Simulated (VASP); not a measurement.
# Re (P6_3/mmc) in VASP: a series of runs, part 2 of 2

VASP 6.6.1.

**4. Single point, PBE (15.85 Å³/atom)**

This run uses another cell than the first one, of 15.85 Å³/atom.

Input file INCAR:

```
SYSTEM = Re
ALGO = Normal ; EDIFF = 1E-7
ENCUT = 520 ; GGA = PE
ISIF = 2 ; ISMEAR = 0
LASPH = .True. ; LCHARG = .False.
LREAL = .False. ; LWAVE = .False.
NBANDS = 14 ; NELM = 80
PREC = Accurate ; SIGMA = 0.1
```

Input file KPOINTS:

```
k-points
0
Gamma
  18 18 10
  0 0 0
```

Input file POSCAR:

```
Re
1.0
    2.8297673796      0.0000000000      0.0000000000
   -1.4148836898      2.4506504375      0.0000000000
    0.0000000000      0.0000000000      4.5703857405
Re
2
Direct
    0.3333333333      0.6666666667      0.2500000000
    0.6666666667      0.3333333333      0.7500000000
```

Potentials or basis: VASP PAW PBE potentials, release 64 (Re).

On the command line:

```bash
$ cat potpaw_PBE.64/Re/POTCAR > POTCAR
$ mpirun -np 1 vasp_std > vasp.out
```

OUTCAR:

```text
SYSTEM = Re
   EDIFF = 1E-7
   ENCUT = 520
   GGA = PE
   ISIF = 2
   ISMEAR = 0
   LASPH = .True.
   LREAL = .False.
   NELM = 80
   PREC = Accurate

 ion  position               nearest neighbor table
   1  0.333  0.667  0.250-   2 2.81   2 2.81   2 2.81   2 2.81   2 2.81   2 2.81
   2  0.667  0.333  0.750-   1 2.81   1 2.81   1 2.81   1 2.81   1 2.81   1 2.81

  LATTYP: Found a hexagonal cell.
 ALAT       =     2.8297673796
 C/A-ratio  =     1.6151100523

  Lattice vectors:

 A1 = (   2.8297673796,   0.0000000000,   0.0000000000)
 A2 = (  -1.4148836898,   2.4506504375,   0.0000000000)
 A3 = (   0.0000000000,   0.0000000000,   4.5703857405)

Analysis of symmetry for initial positions (statically):
=====================================================================
 Subroutine PRICEL returns:
 Original cell was already a primitive cell.

 Routine SETGRP: Setting up the symmetry group for a
 hexagonal supercell.

 Subroutine GETGRP returns: Found 24 space group operations
 (whereof 12 operations were pure point group operations)
 out of a pool of 24 trial point group operations.

The static configuration has the point symmetry D_3d.
 The point group associated with its full space group is D_6h.

Analysis of symmetry for dynamics (positions and initial velocities):
=====================================================================
 Subroutine PRICEL returns:
 Original cell was already a primitive cell.

 Routine SETGRP: Setting up the symmetry group for a
 hexagonal supercell.

 Subroutine GETGRP returns: Found 24 space group operations
 (whereof 12 operations were pure point group operations)
 out of a pool of 24 trial point group operations.

The dynamic configuration has the point symmetry D_3d.
 The point group associated with its full space group is D_6h.

 Subroutine INISYM returns: Found 24 space group operations
 (whereof 12 operations are pure point group operations),
 and found     1 'primitive' translations

----------------------------------------------------------------------------------------

                                     Primitive cell

  volume of cell :      31.6946

  direct lattice vectors                    reciprocal lattice vectors
     2.829767380  0.000000000  0.000000000     0.353385938  0.204027466  0.000000000
    -1.414883690  2.450650437  0.000000000     0.000000000  0.408054933  0.000000000
     0.000000000  0.000000000  4.570385740     0.000000000  0.000000000  0.218799912

  length of vectors
     2.829767380  2.829767380  4.570385740     0.408054933  0.408054933  0.218799912

  position of ions in fractional coordinates (direct lattice)
     0.333333333  0.666666667  0.250000000
     0.666666667  0.333333333  0.750000000

  ion indices of the primitive-cell ions
   primitive index   ion index
                 1           1
                 2           2

----------------------------------------------------------------------------------------

 KPOINTS: k-points

Automatic generation of k-mesh.
 Grid dimensions read from file:
 generate k-points for:   18   18   10

[... 43 lines left out ...]
  0.388889  0.111111  0.000000     12.000000
 [... further k-points ...]
   k-points           NKPTS =    222   k-points in BZ     NKDIM =    222   number of bands    NBANDS=     14
   number of dos      NEDOS =    301   number of ions     NIONS =      2
   total plane-waves  NPLWV =  20736
   dimension x,y,z NGX =    24 NGY =   24 NGZ =   36
   dimension x,y,z NGXF=    48 NGYF=   48 NGZF=   72
   ions per type =               2
   NGX,Y,Z   is equivalent  to a cutoff of  14.10, 14.10, 13.09 a.u.
   NGXF,Y,Z  is equivalent  to a cutoff of  28.20, 28.20, 26.19 a.u.
 SYSTEM =  Re
   PREC   = accura    normal or accurate (medium, high low for compatibility)
   ISTART =      0    job   : 0-new  1-cont  2-samecut
   ICHARG =      2    charge: 1-file 2-atom 10-const
   ISPIN  =      1    spin polarized calculation?
   LNONCOLLINEAR =      F non collinear calculations
   LSORBIT =      F    spin-orbit coupling
   LASPH  =      T    aspherical Exc in radial PAW
   ENCUT  =  520.0 eV  38.22 Ry    6.18 a.u.   5.26  5.26  8.50*2*pi/ulx,y,z
   NELM   =     80;   NELMIN=  2; NELMDL= -5     # of ELM steps
   EDIFF  = 0.1E-06   stopping-criterion for ELM
   LREAL  =      F    real-space projection
   EDIFFG = 0.1E-05   stopping-criterion for IOM
   NSW    =      0    number of steps for IOM
   IBRION =     -1    ionic relax: 0-MD 1-quasi-New 2-CG
   NFREE  =      0    steps in history (QN), initial steepest desc. (CG)
   ISIF   =      2    stress and relaxation
   ISYM   =      2    0-nonsym 1-usesym 2-fastsym
   POTIM  = 0.5000    time-step for ionic-motion
   TEBEG  =    0.0;   TEEND  =   0.0 temperature during run
   PSTRESS=    0.0 pullay stress
   NELECT =      14.0000    total number of electrons
   NUPDOWN=      -1.0000    fix difference up-down
   EMIN   =  10.00;   EMAX   =-10.00  energy-range for DOS
   EFERMI =   0.00;   METHOD = LEGACY
   ISMEAR =     0;   SIGMA  =   0.10  broadening in eV -4-tet -1-fermi 0-gaus
   EFERMI_NEDOS =   21; number of points for ismear=-14 and -15
   IALGO  =     38    algorithm
   IMIX   =      4    mixing-type and parameters
     AMIX     =   0.40;   BMIX     =  1.00
     AMIX_MAG =   1.60;   BMIX_MAG =  1.00
  volume/ion in A,a.u.               =      15.85       106.94
  Fermi-wavevector in a.u.,A,eV,Ry     =   1.246778  2.356069 21.149655  1.554456
  Thomas-Fermi vector in A             =   2.380940
   LORBIT       =      0    0 simple, 1 ext, 2 COOP (PROOUT), +10 PAW based schemes
   GGA     = PE    functional components
   LHFCALC =     F    Hartree Fock is set to
   AEXX    =    0.0000 exact exchange contribution
   IVDW    =     0    specifies the selected vdW correction
   LEPSILON=     F    determine dielectric tensor
   LRPA    =     F    only Hartree local field effects (RPA)
 non-spin polarized calculation
 Gauss-broadening in eV      SIGMA  =   0.10
  energy-cutoff  :      520.00
  volume of cell :       31.69
 maximum number of plane-waves:       870
 NGX is ok and might be reduce to    24

 number of electron      14.0000000 magnetization

 Free energy of the ion-electron system (eV)
  ---------------------------------------------------
  ext. energy  EPLUGINS =         0.00000000
  ---------------------------------------------------
  free energy    TOTEN  =       -24.73845578 eV

  energy without entropy =      -24.72947312  energy(sigma->0) =      -24.73396445

 E-fermi :   6.9810     XC(G=0): -13.3241

 val. band max:        6.9797024666   @ k =   0.3333   0.1667   0.4000
 cond. band min:       6.9815052952   @ k =   0.3889   0.0556   0.4000
 fundamental gap:      0.0018028286
 Fermi energy:         6.9810000640

 k-point     1 :       0.0000    0.0000    0.0000
  band No.  band energies     occupation
      1      -2.3591      2.00000
      2       0.8999      2.00000
      3       5.5887      2.00000
      4       5.5986      2.00000
      5       5.5986      2.00000
      6       6.3387      2.00000
      7       6.3387      2.00000
      8       7.1744      0.00624
      9       7.1744      0.00624
     10       7.4865      0.00000
     11      10.0239      0.00000
     12      10.0239      0.00000
     13      16.0436      0.00000
     14      21.0348      0.00000
[... 377 lines left out ...]
      1       1.8199      2.00000
      2       2.0486      2.00000
      3       2.3801      2.00000
      4       4.8140      2.00000
      5       5.1366      2.00000
      6       5.7322      2.00000
      7       6.4148      2.00000
      8       9.8659      0.00000
      9      10.3963      0.00000
     10      10.6393      0.00000
     11      12.0312      0.00000
     12      14.6080      0.00000
     13      16.3803      0.00000
     14      17.5810      0.00000

 [... further k-points ...]

------------------------ aborting loop because EDIFF is reached ----------------------------------------

  FORCE on cell =-STRESS in cart. coord.  units (eV):
  Direction    XX          YY          ZZ          XY          YZ          ZX
  --------------------------------------------------------------------------------------
  -------------------------------------------------------------------------------------
  Total       -3.8303597     -3.8303597     -3.8648267     -0.0000000      0.0000000      0.0000000
  in kB     -193.6266735   -193.6266735   -195.3689957     -0.0000000      0.0000000      0.0000000
  external PRESSURE =    -194.2074476 kB  Pullay stress =       0.0000000 kB

 VOLUME and BASIS-vectors are now :
 -----------------------------------------------------------------------------
  energy-cutoff  :      520.00
  volume of cell :       31.69
      direct lattice vectors                 reciprocal lattice vectors
     2.829767380  0.000000000  0.000000000     0.353385938  0.204027466  0.000000000
    -1.414883690  2.450650437  0.000000000     0.000000000  0.408054933  0.000000000
     0.000000000  0.000000000  4.570385740     0.000000000  0.000000000  0.218799912

 POSITION                                       TOTAL-FORCE (eV/Angst)
 -----------------------------------------------------------------------------------
     -0.00000      1.63377      1.14260        -0.000000      0.000000      0.000000
      1.41488      0.81688      3.42779         0.000000     -0.000000      0.000000
 -----------------------------------------------------------------------------------
    total drift:                               -0.000000      0.000000     -0.000000

  FREE ENERGIE OF THE ION-ELECTRON SYSTEM (eV)
  ---------------------------------------------------
  free  energy   TOTEN  =       -24.7384557794 eV

  energy  without entropy=      -24.7294731226  energy(sigma->0) =      -24.73396445
```

OSZICAR:

```text
N       E                     dE             d eps       ncg     rms          rms(c)
DAV:   1     0.197957520602E+02    0.19796E+02   -0.67113E+03 12408   0.121E+03
DAV:   2    -0.251408974464E+02   -0.44937E+02   -0.39592E+02 10234   0.273E+02
DAV:   3    -0.262750629532E+02   -0.11342E+01   -0.10899E+01  9760   0.455E+01
DAV:   4    -0.262868773028E+02   -0.11814E-01   -0.11801E-01  9674   0.321E+00
DAV:   5    -0.262871127146E+02   -0.23541E-03   -0.23538E-03  9724   0.804E-01    0.370E+01
DAV:   6    -0.250997223565E+02    0.11874E+01   -0.10653E+00 10884   0.290E+01    0.133E+01
DAV:   7    -0.247539031984E+02    0.34582E+00   -0.59377E-01 10970   0.209E+01    0.964E-01
DAV:   8    -0.247392441783E+02    0.14659E-01   -0.10795E-02 12044   0.157E+00    0.327E-01
DAV:   9    -0.247384325108E+02    0.81167E-03   -0.49968E-04 11586   0.314E-01    0.423E-02
DAV:  10    -0.247384547076E+02   -0.22197E-04   -0.31224E-05  9916   0.430E-02    0.138E-02
DAV:  11    -0.247384566387E+02   -0.19311E-05   -0.77519E-07  9074   0.280E-02    0.201E-03
DAV:  12    -0.247384559565E+02    0.68220E-06   -0.19733E-07  6664   0.718E-03    0.828E-04
DAV:  13    -0.247384558330E+02    0.12348E-06   -0.17410E-08  4800   0.394E-03    0.270E-04
DAV:  14    -0.247384557794E+02    0.53637E-07   -0.15748E-08  4416   0.305E-03
   1 F= -.24738456E+02 E0= -.24733964E+02  d E =-.898266E-02
```

stdout:

```text
POSCAR found type information on POSCAR Re
 POSCAR found :  1 types and       2 ions
 scaLAPACK will be used
 LDA part: xc-table for (Slater+PW92), standard interpolation
 POSCAR, INCAR and KPOINTS ok, starting setup
 FFT: planning ... GRIDC
 FFT: planning ... GRID_SOFT
 FFT: planning ... GRID
 WAVECAR not read
 entering main loop
```

Wall time 37 s (1 thread of Intel Xeon 6975P-C (Granite Rapids), shared host); peak memory 0.22 GiB.

Results:

```
Free energy            : -24.7385 eV
Pressure               : -19.4 GPa
Band gap on the k mesh : zero (bands 7 and 8 overlap by 2.79 eV)
```

Caveat: the cell stands under tension; spin-orbit coupling is left out, which moves the levels of the heavy elements.

**5. Summary**

| cell | gap on the mesh (eV) | pressure (GPa) |
| --- | --- | --- |
| a = 2.775, b = 2.775, c = 4.484 Å, angles 90.0, 90.0, 120.0°, 2 atoms | none | -0.5 |
| a = 2.802, b = 2.802, c = 4.528 Å, angles 90.0, 90.0, 120.0°, 2 atoms | none | -10.7 |
| a = 2.830, b = 2.830, c = 4.570 Å, angles 90.0, 90.0, 120.0°, 2 atoms | none | -19.4 |

Alike in all rows: task single point; level PBE; potentials or basis VASP PAW PBE potentials, release 64 (Re); no spin polarisation; k mesh 18 × 18 × 10; cutoff (eV) 520; smearing gaussian 0.1 eV.

Caveats: spin-orbit coupling is left out, which moves the levels of the heavy elements; the cell stands under tension (at least some runs).

Total energies depend on the potentials used, so only differences within one code and one set of settings carry meaning.
